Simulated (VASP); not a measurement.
# SiC (P1) in VASP: single point with PBE

Aim: the single point of SiC with PBE.

All numbers are computed with VASP 6.6.1; they aren't measurements. Logs are shortened: lines on timing, memory, paths and dates and some standing lists are left out, and cuts for length are marked.

## Step 1: The cell of the first run

The typed cell holds 8 atoms: a = 3.076 Å, b = 3.076 Å, c = 10.071 Å, α = 90.00°, β = 90.00°, γ = 120.00°.

## Step 2: Single point, PBE

INCAR reads:

```
PREC     = Accurate       # precision mode
ENCUT    = 520            # plane-wave cutoff, eV
EDIFF    = 1E-6           # SCF threshold, eV
ISMEAR   = 1              # smearing method
SIGMA    = 0.01           # smearing width, eV
LREAL    = False          # projectors in reciprocal space
LASPH    = True           # aspherical terms in the spheres
NELM     = 120            # most SCF steps
ALGO     = Normal         # electronic algorithm
ISIF     = 2              # what is computed and relaxed
LWAVE    = False          # write WAVECAR
LCHARG   = True           # write CHGCAR
GGA      = PE             # functional
LELF     = True           # ELF
LVHAR    = True         
NBANDS   = 26             # bands
GGA_COMPAT= False
```

KPOINTS reads:

```
regular mesh
0
Gamma
  2 2 1
```

POSCAR reads:

```
SiC
1.0
    3.0756900000      0.0000000000      0.0000000000
   -1.5378500000      2.6636300000      0.0000000000
    0.0000000000      0.0000000000     10.0706500000
Si C
4 4
Direct
    0.6936841616      0.3600477544      0.9386893597
    0.3036582625      0.6325705898      0.4405426661
    0.0115891086      0.0138326269      0.6858300110
    0.0157691544      0.0350014829      0.1914378913
    0.6655832106      0.3426729688      0.7449155715
    0.3352496291      0.6832792092      0.2519466966
   -0.0443293900     -0.0244519697      0.5087322070
    0.0392112137      0.0424953916      0.0027635753
```

Potentials or basis: VASP PAW PBE potentials, release 64 (Si, C).

Run with:

```sh
cat potpaw_PBE.64/Si/POTCAR potpaw_PBE.64/C/POTCAR > POTCAR
mpirun -np 1 vasp_std > vasp.out
```

OUTCAR:

```text
PREC = Accurate
   ENCUT = 520
   EDIFF = 1E-6
   ISMEAR = 1
   LREAL = False
   LASPH = True
   NELM = 120
   ISIF = 2
   GGA = PE

 ion  position               nearest neighbor table
   1  0.694  0.360  0.939-   8 1.86   8 1.88   8 1.93   5 1.95   4 3.07   3 3.09   3 3.10   4 3.12
                             4 3.12   3 3.13
   2  0.304  0.633  0.441-   7 1.87   7 1.88   6 1.90   7 1.96   3 2.97   4 2.97   3 3.06   3 3.11
                             4 3.12   4 3.15
   3  0.012  0.014  0.686-   7 1.79   5 1.84   5 1.88   5 1.89   2 2.97   2 3.06   1 3.09   1 3.10
                             2 3.11   1 3.13
   4  0.016  0.035  0.191-   6 1.83   6 1.89   8 1.90   6 1.91   2 2.97   1 3.07   2 3.12   1 3.12
                             1 3.12   2 3.15
   5  0.666  0.343  0.745-   3 1.84   3 1.88   3 1.89   1 1.95
   6  0.335  0.683  0.252-   4 1.83   4 1.89   2 1.90   4 1.91
   7  0.956  0.976  0.509-   3 1.79   2 1.87   2 1.88   2 1.96
   8  0.039  0.042  0.003-   1 1.86   1 1.88   4 1.90   1 1.93

  LATTYP: Found a hexagonal cell.
 ALAT       =     3.0756900000
 C/A-ratio  =     3.2742734151

  Lattice vectors:

 A1 = (   3.0756900000,   0.0000000000,   0.0000000000)
 A2 = (  -1.5378500000,   2.6636300000,   0.0000000000)
 A3 = (   0.0000000000,   0.0000000000,  10.0706500000)

Analysis of symmetry for initial positions (statically):
=====================================================================
 Subroutine PRICEL returns:
 Original cell was already a primitive cell.

 Routine SETGRP: Setting up the symmetry group for a
 hexagonal supercell.

 Subroutine GETGRP returns: Found  1 space group operations
 (whereof  1 operations were pure point group operations)
 out of a pool of 24 trial point group operations.

The static configuration has the point symmetry C_1 .

Analysis of symmetry for dynamics (positions and initial velocities):
=====================================================================
 Subroutine PRICEL returns:
 Original cell was already a primitive cell.

 Routine SETGRP: Setting up the symmetry group for a
 hexagonal supercell.

 Subroutine GETGRP returns: Found  1 space group operations
 (whereof  1 operations were pure point group operations)
 out of a pool of 24 trial point group operations.

The dynamic configuration has the point symmetry C_1 .

 Subroutine INISYM returns: Found  1 space group operations
 (whereof  1 operations are pure point group operations),
 and found     1 'primitive' translations

----------------------------------------------------------------------------------------

                                     Primitive cell

  volume of cell :      82.5038

  direct lattice vectors                    reciprocal lattice vectors
     3.075690000  0.000000000  0.000000000     0.325130296  0.187714369  0.000000000
    -1.537850000  2.663630000  0.000000000     0.000000000  0.375427518  0.000000000
     0.000000000  0.000000000 10.070650000     0.000000000  0.000000000  0.099298456

  length of vectors
     3.075690000  3.075696246 10.070650000     0.375428281  0.375427518  0.099298456

  position of ions in fractional coordinates (direct lattice)
     0.693684162  0.360047754  0.938689360
     0.303658263  0.632570590  0.440542666
     0.011589109  0.013832627  0.685830011
     0.015769154  0.035001483  0.191437891
     0.665583211  0.342672969  0.744915572
     0.335249629  0.683279209  0.251946697
     0.955670610  0.975548030  0.508732207
     0.039211214  0.042495392  0.002763575

  ion indices of the primitive-cell ions
   primitive index   ion index
                 1           1
                 2           2
                 3           3
                 4           4
                 5           5
                 6           6
                 7           7
                 8           8

----------------------------------------------------------------------------------------

 KPOINTS: regular mesh

Automatic generation of k-mesh.
 Grid dimensions read from file:
 generate k-points for:    2    2    1

 Generating k-lattice:

  Cartesian coordinates                     Fractional coordinates (reciprocal lattice)
     0.162565148  0.093857185  0.000000000     0.500000000  0.000000000  0.000000000
     0.000000000  0.187713759  0.000000000     0.000000000  0.500000000  0.000000000
     0.000000000  0.000000000  0.099298456     0.000000000  0.000000000  1.000000000

  Length of vectors
     0.187714140  0.187713759  0.099298456

  Shift w.r.t. Gamma in fractional coordinates (k-lattice)
     0.000000000  0.000000000  0.000000000

 Subroutine IBZKPT returns following result:
 ===========================================

 Found      4 irreducible k-points:

 Following reciprocal coordinates:
            Coordinates               Weight
  0.000000  0.000000  0.000000      1.000000
  0.500000 -0.000000  0.000000      1.000000
  0.000000  0.500000  0.000000      1.000000
  0.500000  0.500000  0.000000      1.000000
   k-points           NKPTS =      4   k-points in BZ     NKDIM =      4   number of bands    NBANDS=     26
   number of dos      NEDOS =    301   number of ions     NIONS =      8
   total plane-waves  NPLWV =  46080
   dimension x,y,z NGX =    24 NGY =   24 NGZ =   80
   dimension x,y,z NGXF=    48 NGYF=   48 NGZF=  160
   ions per type =               4   4
   NGX,Y,Z   is equivalent  to a cutoff of  12.97, 12.97, 13.21 a.u.
   NGXF,Y,Z  is equivalent  to a cutoff of  25.94, 25.94, 26.41 a.u.
 SYSTEM =  unknown system
   PREC   = accura    normal or accurate (medium, high low for compatibility)
   ISTART =      0    job   : 0-new  1-cont  2-samecut
   ICHARG =      2    charge: 1-file 2-atom 10-const
   ISPIN  =      1    spin polarized calculation?
   LNONCOLLINEAR =      F non collinear calculations
   LSORBIT =      F    spin-orbit coupling
   LASPH  =      T    aspherical Exc in radial PAW
   ENCUT  =  520.0 eV  38.22 Ry    6.18 a.u.   5.72  5.72 18.72*2*pi/ulx,y,z
   NELM   =    120;   NELMIN=  2; NELMDL= -5     # of ELM steps
   EDIFF  = 0.1E-05   stopping-criterion for ELM
   LREAL  =      F    real-space projection
   EDIFFG = 0.1E-04   stopping-criterion for IOM
   NSW    =      0    number of steps for IOM
   IBRION =     -1    ionic relax: 0-MD 1-quasi-New 2-CG
   NFREE  =      0    steps in history (QN), initial steepest desc. (CG)
   ISIF   =      2    stress and relaxation
   ISYM   =      2    0-nonsym 1-usesym 2-fastsym
   POTIM  = 0.5000    time-step for ionic-motion
   TEBEG  =    0.0;   TEEND  =   0.0 temperature during run
   PSTRESS=    0.0 pullay stress
   NELECT =      32.0000    total number of electrons
   NUPDOWN=      -1.0000    fix difference up-down
   EMIN   =  10.00;   EMAX   =-10.00  energy-range for DOS
   EFERMI =   0.00;   METHOD = LEGACY
   ISMEAR =     1;   SIGMA  =   0.01  broadening in eV -4-tet -1-fermi 0-gaus
   EFERMI_NEDOS =   21; number of points for ismear=-14 and -15
   IALGO  =     38    algorithm
   IMIX   =      4    mixing-type and parameters
     AMIX     =   0.40;   BMIX     =  1.00
     AMIX_MAG =   1.60;   BMIX_MAG =  1.00
  volume/ion in A,a.u.               =      10.31        69.60
  Fermi-wavevector in a.u.,A,eV,Ry     =   1.193897  2.256138 19.393607  1.425390
  Thomas-Fermi vector in A             =   2.329900
   LORBIT       =      0    0 simple, 1 ext, 2 COOP (PROOUT), +10 PAW based schemes
   GGA     = PE    functional components
   LHFCALC =     F    Hartree Fock is set to
   AEXX    =    0.0000 exact exchange contribution
   IVDW    =     0    specifies the selected vdW correction
   LEPSILON=     F    determine dielectric tensor
   LRPA    =     F    only Hartree local field effects (RPA)
 non-spin polarized calculation
 Methfessel and Paxton  Order N= 1 SIGMA  =   0.01
  energy-cutoff  :      520.00
  volume of cell :       82.50
 maximum number of plane-waves:      2248
 NGX is ok and might be reduce to    24

 number of electron      31.9999999 magnetization

 Free energy of the ion-electron system (eV)
  ---------------------------------------------------
  ext. energy  EPLUGINS =         0.00000000
  ---------------------------------------------------
  free energy    TOTEN  =       -54.82047202 eV

  energy without entropy =      -54.82061696  energy(sigma->0) =      -54.82052033

 E-fermi :   8.7068     XC(G=0): -11.2924

 val. band max:        8.6983448321   @ k =   0.0000   0.0000   0.0000
 cond. band min:      10.4648338480   @ k =   0.0000   0.5000   0.0000
 fundamental gap:      1.7664890159
 Fermi energy:         8.7067636543

 k-point     1 :       0.0000    0.0000    0.0000
  band No.  band energies     occupation
      1      -7.1629      2.00000
      2      -6.0170      2.00000
      3      -5.8490      2.00000
      4      -3.4861      2.00000
      5      -0.3171      2.00000
      6       3.9161      2.00000
[... 18 lines left out ...]
     25      15.6334      0.00000
     26      16.1367      0.00000

 k-point     2 :       0.5000   -0.0000    0.0000
  band No.  band energies     occupation
      1      -3.7179      2.00000
      2      -3.1161      2.00000
      3      -2.8501      2.00000
      4      -2.0528      2.00000
      5      -0.2795      2.00000
      6       0.0665      2.00000
[... 18 lines left out ...]
     25      16.9045      0.00000
     26      18.4812      0.00000

 k-point     3 :       0.0000    0.5000    0.0000
  band No.  band energies     occupation
      1      -3.6465      2.00000
      2      -3.1368      2.00000
      3      -2.8591      2.00000
      4      -2.0987      2.00000
      5      -0.2956      2.00000
      6       0.0856      2.00000
[... 18 lines left out ...]
     25      17.0597      0.00000
     26      18.4250      0.00000

 k-point     4 :       0.5000    0.5000    0.0000
  band No.  band energies     occupation
      1      -3.7506      2.00000
      2      -3.0878      2.00000
      3      -2.9281      2.00000
      4      -2.0681      2.00000
      5      -0.1697      2.00000
      6       0.1164      2.00000
[... 18 lines left out ...]
     25      17.0269      0.00000
     26      18.2726      0.00000

------------------------ aborting loop because EDIFF is reached ----------------------------------------

  FORCE on cell =-STRESS in cart. coord.  units (eV):
  Direction    XX          YY          ZZ          XY          YZ          ZX
  --------------------------------------------------------------------------------------
  -------------------------------------------------------------------------------------
  Total        6.4761854      6.9170415     -0.4981315      0.2909163      0.2261117      0.4645264
  in kB      125.7638699    134.3250484     -9.6734332      5.6494303      4.3909625      9.0208403
  external PRESSURE =      83.4718284 kB  Pullay stress =       0.0000000 kB

 VOLUME and BASIS-vectors are now :
 -----------------------------------------------------------------------------
  energy-cutoff  :      520.00
  volume of cell :       82.50
      direct lattice vectors                 reciprocal lattice vectors
     3.075690000  0.000000000  0.000000000     0.325130296  0.187714369  0.000000000
    -1.537850000  2.663630000  0.000000000     0.000000000  0.375427518  0.000000000
     0.000000000  0.000000000 10.070650000     0.000000000  0.000000000  0.099298456

 POSITION                                       TOTAL-FORCE (eV/Angst)
 -----------------------------------------------------------------------------------
      1.57986      0.95903      9.45321         0.073627      0.568953     -0.144158
     -0.03884      1.68493      4.43655        -0.831805      0.817162      0.757758
      0.01437      0.03684      6.90675        -0.869618     -0.502844      1.607412
     -0.00533      0.09323      1.92790        -0.064440     -0.984989     -0.286059
      1.52015      0.91275      7.50178         0.775520      0.361827      0.863675
     -0.01966      1.82000      2.53727         0.217119      0.662766      0.095907
      1.43910      2.59850      5.12326         1.105040     -0.172652     -2.638347
      0.05525      0.11319      0.02783        -0.405442     -0.750222     -0.256188
 -----------------------------------------------------------------------------------
    total drift:                                0.000029      0.000149     -0.000071

  FREE ENERGIE OF THE ION-ELECTRON SYSTEM (eV)
  ---------------------------------------------------
  free  energy   TOTEN  =       -54.8204720157 eV

  energy  without entropy=      -54.8206169633  energy(sigma->0) =      -54.82052033
```

Wall time 12 s (1 thread of Intel Xeon 8481C, shared host); peak memory 0.19 GiB.

What came out:

- Free energy: -54.8205 eV
- Pressure: 8.3 GPa
- Largest force: 2.866 eV/Å
- Band gap on the k mesh: 1.77 eV (least direct gap 3.04 eV)

Forces on the atoms (eV/Å):
```
Si   0.074  0.569 -0.144
Si  -0.832  0.817  0.758
Si  -0.870 -0.503  1.607
Si  -0.064 -0.985 -0.286
C    0.776  0.362  0.864
C    0.217  0.663  0.096
C    1.105 -0.173 -2.638
C   -0.405 -0.750 -0.256
```

Stress tensor (GPa, compression positive):
```
12.58  0.56  0.90
 0.56 13.43  0.44
 0.90  0.44 -0.97
```

Caveat: the k points lie up to 1.18 Å⁻¹ apart, too coarse for converged energies, forces and pressures; forces of over 1 eV/Å act on the atoms, so gaps and moduli don't describe the material at rest.
